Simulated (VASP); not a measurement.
Here is a VASP 6.6.1 calculation.

INCAR

```
PREC     = Accurate       # precision mode
ENCUT    = 520            # plane-wave cutoff, eV
EDIFF    = 1E-7           # SCF threshold, eV
ISMEAR   = 0              # smearing method
SIGMA    = 0.02           # smearing width, eV
LREAL    = False          # projectors in reciprocal space
LASPH    = True           # aspherical terms in the spheres
NELM     = 60             # most SCF steps
ALGO     = Normal         # electronic algorithm
ISIF     = 2              # what is computed and relaxed
LWAVE    = False          # write WAVECAR
LCHARG   = False          # write CHGCAR
GGA      = PS             # functional
NBANDS   = 48             # bands
```

KPOINTS

```
Automatic mesh
0
Gamma
  9 9 2
```

File POSCAR:

```
LiF
1.0
    3.0701786842      0.0000000000      0.0000000000
   -1.5350893421      2.6588527347      0.0000000000
    0.0000000000      0.0000000000     17.1599496554
Li F
7 7
Direct
    0.0000000000      0.0000000000     -0.0008068777
    0.3333333333      0.6666666667      0.1415599168
    0.6666666667      0.3333333333      0.2852453873
    0.3333333333      0.6666666667      0.4271970632
    0.6666666667      0.3333333333      0.5695613992
    0.0000000000      0.0000000000      0.7136069203
    0.3333333333      0.6666666667      0.8572409985
    0.0000000000      0.0000000000      0.1078141711
    0.3333333333      0.6666666667      0.2510476836
    0.6666666667      0.3333333333      0.3938035842
    0.3333333333      0.6666666667      0.5358162427
    0.6666666667      0.3333333333      0.6790646147
    0.0000000000      0.0000000000      0.8230494462
    0.3333333333      0.6666666667      0.9657994499
```

Potentials or basis: VASP PAW PBE potentials, release 64 (Li_sv, F).

Command:

```sh
$ cat potpaw_PBE.64/Li_sv/POTCAR potpaw_PBE.64/F/POTCAR > POTCAR
$ mpirun -np 1 vasp_std > vasp.out
```

Q: What does it give for the band gap on the k mesh?

A: 7.63 eV.

Q: What does it give for the largest force?

A: 0.004 eV/Å.

Forces on the atoms (eV/Å):
```
Li   0.000  0.000  0.000
Li   0.000  0.000  0.000
Li   0.000  0.000 -0.003
Li   0.000  0.000 -0.002
Li   0.000  0.000  0.001
Li   0.000  0.000  0.001
Li   0.000  0.000 -0.002
F    0.000  0.000  0.001
F    0.000  0.000  0.002
F    0.000  0.000  0.000
F    0.000  0.000  0.003
F    0.000  0.000 -0.002
F    0.000  0.000 -0.001
F    0.000  0.000  0.004
```

Caveat: the PAW data sets were made with another functional, which shifts forces and pressure a little. A k mesh can miss the band edges.

Time and hardware: a run of the PBEsol single point behind this (14 atoms in its input) took 1.7 min of wall time on one MPI rank of Intel Xeon 6975P-C (Granite Rapids). The host was shared with other jobs, which can slow a run.
